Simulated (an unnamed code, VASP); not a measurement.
## Pd in VASP and in the unnamed code

```
Pd
1.0
     0.00000    1.91966    1.91966
     1.91966    0.00000    1.91966
     1.91966    1.91966    0.00000
Pd
1
Direct
  0.00000 0.00000 0.00000
```

Alike in both runs: functional LDA; k mesh 18 × 18 × 18; occupations fermi-dirac, width 0.05 eV; no spin polarisation.

The unnamed code relaxed the structure, and its values are those at the end. VASP's run is a single point on that final structure, the one shown.

```csv
,VASP,unnamed code
version,VASP 6.6.1,unnamed code
potentials or method,"VASP PAW LDA potentials, release 64 (Pd)","PAW with the unnamed code's default frozen-core files, scalar-relativistic"
plane-wave cutoff (eV),500,420
valence electrons in the cell,10,18
```

|  | VASP | unnamed code | unnamed code less VASP |
| --- | --- | --- | --- |
| pressure (GPa) | 0.3 | 0.0 | -0.33 |

LDA's correlation is that of Perdew and Zunger in VASP and of Perdew and Wang (1992) in the unnamed code. VASP's potentials hold 10 valence electrons a cell and the unnamed code's 18, so a difference there can come from the potentials and not from the codes.

Run times:

|  | VASP | unnamed code |
| --- | --- | --- |
| wall time | not given | 5.6 s |
| run on | 1 core | 1 thread |
| processor | Intel Xeon Platinum 8375C (Ice Lake) | Arm Neoverse V2 |
| launch command | `mpirun -np 1 vasp_std > vasp.out` | `dft run input.yaml --threads 1 --pin off --max-ram 3584MiB --backend cpu --events-out ev --progress --plain --runs-dir out` |

Each run was timed once on a shared host, so it is rough. The unnamed code's time covers its whole relaxation, of 4 steps. The unnamed code was a development build. These times show the scale of the cost.
